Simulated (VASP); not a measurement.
# Si5Mo2 in VASP: notebook

Runs on Si5Mo2. Level: PBE. Tasks: single point.

All numbers are computed with VASP 6.6.1; they aren't measurements. Logs are shortened: lines on timing, memory, paths and dates and some standing lists are left out, and cuts for length are marked.

### 1 The cell of the first run

The structure is hexagonal, space group P6/mmm (No. 191). Conventional cell: a = 5.021 Å, b = 5.021 Å, c = 4.494 Å, α = 90.00°, β = 90.00°, γ = 120.00°. Si (site symmetry 6mm) has 8 Si at 2.21 to 2.76 Å within 2.9 Å. Within 3.3 Å of Si (site symmetry mmm) lie 8 Si at 2.51 to 2.76 Å and 4 Mo at 2.67 Å. Mo (site symmetry -6m2) has 12 Si at 2.67 to 3.10 Å and 3 Mo at 2.90 Å within 3.5 Å.

The cell was generated, and may not be a known phase.

### 2 Single point, PBE

INCAR reads:

```
SYSTEM = Si5Mo2
PREC = Accurate
ENCUT = 500
EDIFF = 1E-6
ISMEAR = 0
SIGMA = 0.1
LREAL = .False.
LASPH = .True.
NELM = 120
ALGO = Normal
ISIF = 2
LWAVE = .False.
LCHARG = .False.
GGA = PE
NBANDS = 33
GGA_COMPAT = .False.
```

KPOINTS reads:

```
regular mesh
0
Gamma
  6 6 4
  0 0 0
```

POSCAR reads:

```
Si5Mo2
1.0
    5.0207396613      0.0000000000      0.0000000000
   -2.5103698306      4.3480880925      0.0000000000
    0.0000000000      0.0000000000      4.4938602860
Si Mo
5 2
Direct
    0.0000000000      0.0000000000      0.2545415191
    0.0000000000      0.0000000000      0.7454584809
    0.5000000000      0.0000000000      0.0000000000
    0.0000000000      0.5000000000      0.0000000000
    0.5000000000      0.5000000000      0.0000000000
    0.3333333333      0.6666666667      0.5000000000
    0.6666666667      0.3333333333      0.5000000000
```

Potentials or basis: VASP PAW PBE potentials, release 64 (Si, Mo_sv).

Launch:

```console
$ cat potpaw_PBE.64/Si/POTCAR potpaw_PBE.64/Mo_sv/POTCAR > POTCAR
$ mpirun -np 1 vasp_std > vasp.out
```

OUTCAR:

```text
SYSTEM = Si5Mo2
   PREC = Accurate
   ENCUT = 500
   EDIFF = 1E-6
   ISMEAR = 0
   LREAL = .False.
   LASPH = .True.
   NELM = 120
   ISIF = 2
   GGA = PE

 ion  position               nearest neighbor table
   1  0.000  0.000  0.255-   2 2.21   2 2.29   4 2.76   4 2.76   3 2.76   3 2.76   5 2.76   5 2.76
                             6 3.10   7 3.10   6 3.10   7 3.10   6 3.10   7 3.10
   2  0.000  0.000  0.745-   1 2.21   1 2.29   4 2.76   4 2.76   3 2.76   3 2.76   5 2.76   5 2.76
                             7 3.10   6 3.10   6 3.10   7 3.10   6 3.10   7 3.10
   3  0.500  0.000  0.000-   5 2.51   5 2.51   4 2.51   4 2.51   6 2.67   7 2.67   6 2.67   7 2.67
                             1 2.76   1 2.76   2 2.76   2 2.76
   4  0.000  0.500  0.000-   5 2.51   5 2.51   3 2.51   3 2.51   6 2.67   7 2.67   6 2.67   7 2.67
                             1 2.76   2 2.76   1 2.76   2 2.76
   5  0.500  0.500  0.000-   3 2.51   3 2.51   4 2.51   4 2.51   6 2.67   7 2.67   6 2.67   7 2.67
                             1 2.76   2 2.76   1 2.76   2 2.76
   6  0.333  0.667  0.500-   3 2.67   3 2.67   4 2.67   4 2.67   5 2.67   5 2.67   7 2.90   7 2.90
                             7 2.90   1 3.10   2 3.10   2 3.10   1 3.10   2 3.10   1 3.10
   7  0.667  0.333  0.500-   3 2.67   3 2.67   4 2.67   4 2.67   5 2.67   5 2.67   6 2.90   6 2.90
                             6 2.90   1 3.10   2 3.10   1 3.10   2 3.10   1 3.10   2 3.10

  LATTYP: Found a hexagonal cell.
 ALAT       =     5.0207396613
 C/A-ratio  =     0.8950594114

  Lattice vectors:

 A1 = (   5.0207396613,   0.0000000000,   0.0000000000)
 A2 = (  -2.5103698306,   4.3480880925,   0.0000000000)
 A3 = (   0.0000000000,   0.0000000000,   4.4938602860)

Analysis of symmetry for initial positions (statically):
=====================================================================
 Subroutine PRICEL returns:
 Original cell was already a primitive cell.

 Routine SETGRP: Setting up the symmetry group for a
 hexagonal supercell.

 Subroutine GETGRP returns: Found 24 space group operations
 (whereof 24 operations were pure point group operations)
 out of a pool of 24 trial point group operations.

The static configuration has the point symmetry D_6h.

Analysis of symmetry for dynamics (positions and initial velocities):
=====================================================================
 Subroutine PRICEL returns:
 Original cell was already a primitive cell.

 Routine SETGRP: Setting up the symmetry group for a
[... 115 lines left out ...]
   NSW    =      0    number of steps for IOM
   IBRION =     -1    ionic relax: 0-MD 1-quasi-New 2-CG
   NFREE  =      0    steps in history (QN), initial steepest desc. (CG)
   ISIF   =      2    stress and relaxation
   ISYM   =      2    0-nonsym 1-usesym 2-fastsym
   POTIM  = 0.5000    time-step for ionic-motion
   TEBEG  =    0.0;   TEEND  =   0.0 temperature during run
   PSTRESS=    0.0 pullay stress
   NELECT =      48.0000    total number of electrons
   NUPDOWN=      -1.0000    fix difference up-down
   EMIN   =  10.00;   EMAX   =-10.00  energy-range for DOS
   EFERMI =   0.00;   METHOD = LEGACY
   ISMEAR =     0;   SIGMA  =   0.10  broadening in eV -4-tet -1-fermi 0-gaus
   EFERMI_NEDOS =   21; number of points for ismear=-14 and -15
   IALGO  =     38    algorithm
   IMIX   =      4    mixing-type and parameters
     AMIX     =   0.40;   BMIX     =  1.00
     AMIX_MAG =   1.60;   BMIX_MAG =  1.00
  volume/ion in A,a.u.               =      14.01        94.58
  Fermi-wavevector in a.u.,A,eV,Ry     =   1.290011  2.437767 22.641837  1.664128
  Thomas-Fermi vector in A             =   2.421869
   LORBIT       =      0    0 simple, 1 ext, 2 COOP (PROOUT), +10 PAW based schemes
   GGA     = PE    functional components
   LHFCALC =     F    Hartree Fock is set to
   AEXX    =    0.0000 exact exchange contribution
   IVDW    =     0    specifies the selected vdW correction
   LEPSILON=     F    determine dielectric tensor
   LRPA    =     F    only Hartree local field effects (RPA)
 non-spin polarized calculation
 Gauss-broadening in eV      SIGMA  =   0.10
  energy-cutoff  :      500.00
  volume of cell :       98.10
 maximum number of plane-waves:      2516
 NGX is ok and might be reduce to    40

 number of electron      48.0000002 magnetization

 Free energy of the ion-electron system (eV)
  ---------------------------------------------------
  ext. energy  EPLUGINS =         0.00000000
  ---------------------------------------------------
  free energy    TOTEN  =       -46.63614812 eV

  energy without entropy =      -46.61121230  energy(sigma->0) =      -46.62368021

 E-fermi :  11.7889     XC(G=0): -12.0786

 val. band max:       11.7872077623   @ k =   0.3333   0.1667   0.5000
 cond. band min:      11.8429415416   @ k =   0.5000   0.0000   0.2500
 fundamental gap:      0.0557337793
 Fermi energy:        11.7888611002

 k-point     1 :       0.0000    0.0000    0.0000
  band No.  band energies     occupation
      1     -49.2988      2.00000
      2     -49.2137      2.00000
      3     -23.5771      2.00000
      4     -23.5771      2.00000
      5     -23.4322      2.00000
      6     -23.3272      2.00000
[... 745 lines left out ...]
     32      16.3250      0.00000
     33      16.6598      0.00000

------------------------ aborting loop because EDIFF is reached ----------------------------------------

  FORCE on cell =-STRESS in cart. coord.  units (eV):
  Direction    XX          YY          ZZ          XY          YZ          ZX
  --------------------------------------------------------------------------------------
  -------------------------------------------------------------------------------------
  Total       -0.0069062     -0.0069062     -0.0568308     -0.0000000     -0.0000000      0.0000000
  in kB       -0.1127888     -0.1127888     -0.9281306     -0.0000000     -0.0000000      0.0000000
  external PRESSURE =      -0.3845694 kB  Pullay stress =       0.0000000 kB

 VOLUME and BASIS-vectors are now :
 -----------------------------------------------------------------------------
  energy-cutoff  :      500.00
  volume of cell :       98.10
      direct lattice vectors                 reciprocal lattice vectors
     5.020739661  0.000000000  0.000000000     0.199173840  0.114993070  0.000000000
    -2.510369831  4.348088093  0.000000000     0.000000000  0.229986141  0.000000000
     0.000000000  0.000000000  4.493860286     0.000000000  0.000000000  0.222525832

 POSITION                                       TOTAL-FORCE (eV/Angst)
 -----------------------------------------------------------------------------------
      0.00000      0.00000      1.14387         0.000000     -0.000000      0.028928
      0.00000      0.00000      3.34999         0.000000      0.000000     -0.028928
      2.51037      0.00000      0.00000         0.000000     -0.000000     -0.000000
     -1.25518      2.17404      0.00000         0.000000     -0.000000     -0.000000
      1.25518      2.17404      0.00000         0.000000     -0.000000     -0.000000
     -0.00000      2.89873      2.24693        -0.000000     -0.000000     -0.000000
      2.51037      1.44936      2.24693         0.000000     -0.000000     -0.000000
 -----------------------------------------------------------------------------------
    total drift:                               -0.000000      0.000000      0.000000

  FREE ENERGIE OF THE ION-ELECTRON SYSTEM (eV)
  ---------------------------------------------------
  free  energy   TOTEN  =       -46.6361481210 eV

  energy  without entropy=      -46.6112123036  energy(sigma->0) =      -46.62368021
```

OSZICAR:

```text
N       E                     dE             d eps       ncg     rms          rms(c)
DAV:   1     0.332072639775E+03    0.33207E+03   -0.25249E+04  1514   0.133E+03
DAV:   2    -0.339176072090E+02   -0.36599E+03   -0.34878E+03  1607   0.345E+02
DAV:   3    -0.488969123850E+02   -0.14979E+02   -0.14161E+02  1818   0.601E+01
DAV:   4    -0.491611481839E+02   -0.26424E+00   -0.26187E+00  1684   0.748E+00
DAV:   5    -0.491668119382E+02   -0.56638E-02   -0.56539E-02  1809   0.104E+00    0.236E+01
DAV:   6    -0.481207763689E+02    0.10460E+01   -0.20637E+01  1631   0.223E+01    0.809E+00
DAV:   7    -0.467742112404E+02    0.13466E+01   -0.65022E+00  1597   0.129E+01    0.627E+00
DAV:   8    -0.466430749846E+02    0.13114E+00   -0.51810E-01  1591   0.397E+00    0.129E+00
DAV:   9    -0.466369881277E+02    0.60869E-02   -0.35199E-02  1805   0.892E-01    0.414E-01
DAV:  10    -0.466364102324E+02    0.57790E-03   -0.52370E-03  1655   0.458E-01    0.159E-01
DAV:  11    -0.466361488830E+02    0.26135E-03   -0.78301E-04  1680   0.165E-01    0.513E-02
DAV:  12    -0.466361488763E+02    0.67139E-08   -0.70247E-05  1701   0.408E-02    0.154E-02
DAV:  13    -0.466361481210E+02    0.75536E-06   -0.42924E-06  1489   0.910E-03
   1 F= -.46636148E+02 E0= -.46623680E+02  d E =-.249358E-01
```

Run time: 64 s. Hardware: 1 thread of Intel Xeon 8481C, shared host; peak memory 0.25 GiB.

Results:

| Property | Result |
| --- | --- |
| Free energy | -46.6361 eV |
| Pressure | 0.0 GPa |
| Largest force | 0.029 eV/Å |
| Band gap on the k mesh | zero (bands 24 and 25 overlap by 1.61 eV) |

Forces on the atoms (eV/Å):
```
Si   0.000  0.000  0.029
Si   0.000  0.000 -0.029
Si   0.000  0.000  0.000
Si   0.000  0.000  0.000
Si   0.000  0.000  0.000
Mo   0.000  0.000  0.000
Mo   0.000  0.000  0.000
```

Levels at points of the mesh, in eV from the Fermi level:
```csv
k point,band 20,band 21,band 22,band 23,band 24,band 25,band 26,band 27,band 28,band 29
"(0.00, 0.00, 0.00)",-1.81,-1.81,-1.13,-1.12,-1.12,-0.75,-0.75,1.08,2.90,3.35
"(0.50, 0.00, 0.00)",-1.52,-1.34,-0.81,-0.47,-0.12,0.69,1.13,1.34,1.45,1.66
"(0.00, 0.00, 0.50)",-2.41,-2.41,-1.63,-1.10,0.86,0.86,1.41,1.41,1.46,1.46
"(0.50, 0.00, 0.50)",-2.23,-2.11,-1.94,-1.53,0.26,0.33,0.82,0.87,1.59,1.99
```

### 3 Single point, PBE

This run uses another cell than the first one, of 13.97 Å³/atom.

INCAR reads:

```
  ALGO = Normal
  EDIFF = 1E-6
  ENCUT = 500
  GGA = PE
  GGA_COMPAT = F
  ISIF = 2
  ISMEAR = 0
  LASPH = T
  LCHARG = F
  LREAL = F
  LWAVE = F
  NBANDS = 33
  NELM = 120
  PREC = Accurate
  SIGMA = 0.1
```

KPOINTS reads:

```
k-points
0
Gamma
  6 6 4
```

POSCAR reads:

```
Si5Mo2
1.0
    4.9740129650      0.0000000000      0.0000000000
   -2.4870064825      4.3076215865      0.0000000000
    0.0000000000      0.0000000000      4.5654943126
Si Mo
5 2
Direct
    0.0000000000      0.0000000000      0.2586771380
    0.0000000000      0.0000000000      0.7413228620
    0.5000000000      0.0000000000      0.0000000000
    0.0000000000      0.5000000000      0.0000000000
    0.5000000000      0.5000000000      0.0000000000
    0.3333333333      0.6666666667      0.5000000000
    0.6666666667      0.3333333333      0.5000000000
```

Potentials or basis: VASP PAW PBE potentials, release 64 (Si, Mo_sv).

Launch:

```console
$ cat potpaw_PBE.64/Si/POTCAR potpaw_PBE.64/Mo_sv/POTCAR > POTCAR
$ mpirun -np 1 vasp_std > vasp.out
```

Run time: 38 s. Hardware: 1 thread of Intel Xeon (Emerald Rapids), shared host; peak memory 0.23 GiB.

It converged, with:

```
Free energy            : -46.6068 eV
Pressure               : -0.3 GPa
Largest force          : 0.458 eV/Å
Band gap on the k mesh : zero (bands 24 and 25 overlap by 1.67 eV)
```

Forces in eV/Å, atoms in the order of the input:
```
Si   0.000  0.000 -0.458
Si   0.000  0.000  0.458
Si   0.000  0.000  0.000
Si   0.000  0.000  0.000
Si   0.000  0.000  0.000
Mo   0.000  0.000  0.000
Mo   0.000  0.000  0.000
```

Stress tensor (GPa, compression positive):
```
 1.09  0.00  0.00
 0.00  1.09  0.00
 0.00  0.00 -3.09
```

Levels at points of the mesh, in eV from the Fermi level:
| k point | band 20 | band 21 | band 22 | band 23 | band 24 | band 25 | band 26 | band 27 | band 28 | band 29 |
| --- | --- | --- | --- | --- | --- | --- | --- | --- | --- | --- |
| (0.00, 0.00, 0.00) | -1.88 | -1.88 | -1.29 | -1.29 | -1.04 | -0.76 | -0.76 | 0.95 | 2.76 | 3.27 |
| (0.50, 0.00, 0.00) | -1.43 | -1.10 | -0.88 | -0.41 | -0.07 | 0.67 | 1.00 | 1.31 | 1.36 | 1.67 |
| (0.00, 0.00, 0.50) | -2.35 | -2.35 | -1.68 | -1.06 | 0.91 | 0.91 | 1.26 | 1.26 | 1.36 | 1.36 |
| (0.50, 0.00, 0.50) | -2.17 | -2.02 | -1.99 | -1.42 | 0.29 | 0.49 | 0.82 | 0.88 | 1.41 | 1.86 |

[end of part 1 of 2]

The gap in the log of VASP goes by the Fermi energy; the results here count the filled bands.